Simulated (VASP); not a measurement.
Input of a VASP 6.6.1 run:

The input INCAR:

```
  PREC = Accurate
  ENCUT = 500
  EDIFF = 1E-7
  ISMEAR = -1
  SIGMA = 0.1
  LREAL = F
  LASPH = T
  NELM = 200
  ALGO = Normal
  ISIF = 3
  LWAVE = F
  LCHARG = F
  GGA = CA
  IBRION = 2
  NSW = 60
  EDIFFG = -0.005
  GGA_COMPAT = F
  NELMIN = 4
  LMAXMIX = 6
```

The input KPOINTS:

```
regular mesh
0
Gamma
  17 17 17
```

The input POSCAR:

```
La
1.0
   -2.0084641287      2.0084641287      2.0084641287
    2.0084641287     -2.0084641287      2.0084641287
    2.0084641287      2.0084641287     -2.0084641287
La
1
Direct
    0.0000000000      0.0000000000      0.0000000000
```

Potentials or basis: VASP PAW LDA potentials, release 64 (La).

The run is started by

```sh
$ cat potpaw_LDA.64/La/POTCAR > POTCAR
$ mpirun -np 1 vasp_std > vasp.out
```

(1) Estimate the relaxed cell.

(2) Estimate the band gap on the k mesh.

(3) Estimate the space group after relaxing (to 0.1 Å).

## Answers

(1) a = 3.503 Å, b = 3.503 Å, c = 3.503 Å, α = 109.47°, β = 109.47°, γ = 109.47°.

(2) zero (an odd number of electrons rules out a gap without spin polarisation).

(3) Im-3m (No. 229).

Caveat: spin-orbit coupling is left out, which moves the levels of the heavy elements.

Time and hardware: the LDA cell relaxation behind this took 2.4 min (wall time) on one MPI rank of Intel Xeon 8481C. The host was shared with other jobs.
